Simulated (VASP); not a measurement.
## CdSe: single point with PBE

CdSe:

```
CELL_PARAMETERS angstrom
0.00000 3.09915 3.09915
3.09915 0.00000 3.09915
3.09915 3.09915 0.00000
ATOMIC_POSITIONS crystal
Cd 0.00000 0.00000 0.00000
Se 0.75000 0.75000 0.75000
```

```yaml
Program: VASP 6.6.1
Task: single point
Functional: PBE
Potentials_or_basis: VASP PAW PBE potentials, release 64 (Cd, Se)
Cutoff: 500 eV
k_mesh: 5 × 5 × 5
Occupations: gaussian, width 0.01 eV
Spin: no spin polarisation
Dipole_correction: no
Further_INCAR_settings: ALGO = Normal; EDIFF = 1e-06; NBANDS = 16
```

```json
{
 "Pressure": "0.2 GPa",
 "Band gap on the k mesh": "0.49 eV"
}
```

Levels at points of the mesh, in eV from the valence-band top:
```csv
k point,band 5,band 6,band 7,band 8,band 9,band 10,band 11,band 12,band 13,band 14
"(0.00, 0.00, 0.00)",-7.45,-7.45,0.00,0.00,0.00,0.49,5.92,5.92,5.92,9.55
```

It took 18 s on 1 thread of Intel Xeon 8259CL, on a shared host, peak memory 0.17 GiB.

Caveat: semilocal functionals underestimate gaps, and a narrow one can read as zero.
